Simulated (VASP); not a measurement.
Mg:

```
Mg
1.0
     0.00000    2.26500    2.26500
     2.26500    0.00000    2.26500
     2.26500    2.26500    0.00000
Mg
1
Cartesian
  0.0000 0.0000 0.0000
```

This isn't the form of Mg at room conditions, which is hcp.

```yaml
Program: VASP 6.6.1
Task: relaxation of cell and atoms
Functional: r2SCAN
Potentials_or_basis: VASP PAW PBE potentials, release 64 (Mg)
Cutoff: 660 eV
k_mesh: 9 × 9 × 9
Occupations: fermi-dirac, width 0.1 eV
Spin: no spin polarisation
```

At the start: pressure -1.1 GPa; volume 23.24 Å³/atom.

Q: How do energy, volume and symmetry change on relaxing?

A: Over 3 steps the energy falls by 2.6 meV/atom and the volume is 22.55 Å³/atom (-3.0 %); space group Fm-3m (No. 225, to 0.1 Å) before and after.

The path:
```
step  energy change (eV)  largest force (eV/Å)  pressure (GPa)  volume (Å³)
   1              0.0000                0.0000           -1.13        23.24
   2             -0.0024                0.0000           -0.26        22.69
   3             -0.0026                0.0000           -0.01        22.55
```

Final structure:
```
Mg
1.0
     0.00000    2.24236    2.24236
     2.24236    0.00000    2.24236
     2.24236    2.24236    0.00000
Mg
1
Direct
  0.00000 0.00000 0.00000
```

Caveat: the PAW data sets were made with another functional, which shifts forces and pressure a little.

Run time: the r2SCAN cell relaxation behind this took 2.4 min of wall time on one MPI rank of Intel Xeon 8259CL. The command was `mpirun -np 1 vasp_std > vasp.out`. The host was shared with other jobs.
